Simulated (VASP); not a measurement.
SrHfN2:

```
CELL_PARAMETERS angstrom
3.44771 0.00000 0.00000
0.00000 3.44771 0.00000
0.00000 0.00000 4.80071
ATOMIC_POSITIONS crystal
Sr 0.00000 0.00000 0.00000
N 0.00000 0.00000 0.50000
N 0.50000 0.50000 0.00000
Hf 0.50000 0.50000 0.50000
```

Base run:

* Program: VASP 6.6.1
* Functional: PBE
* Potentials or basis: VASP PAW PBE potentials, release 64 (Sr_sv, N, Hf_pv)
* Cutoff: 600 eV
* k mesh: 6 × 6 × 4
* Occupations: gaussian, width 0.5 eV
* Spin: no spin polarisation

Its results: band gap on the k mesh zero (bands 15 and 16 overlap by 0.57 eV); pressure 1.6 GPa.

Question: The run is repeated on the same cell with these changes: occupations from gaussian, width 0.5 eV to fermi-dirac, width 0.5 eV. What comes out?

Answer: Band gap on the k mesh zero (bands 15 and 16 overlap by 0.54 eV); pressure 2.2 GPa.

Caveats: so wide a smearing shifts energies and pressures; spin-orbit coupling is left out, which moves the levels of the heavy elements.

Time and hardware: of two timed runs behind this (PBE single point; inputs of 4 atoms), the shorter needed 56 s of wall time and the longer 74 s, on one MPI rank of AMD EPYC (Zen 4) or Intel Xeon 8481C. Launch command: `mpirun -np 1 vasp_std > vasp.out`. The hosts were shared with other jobs, which can slow a run.
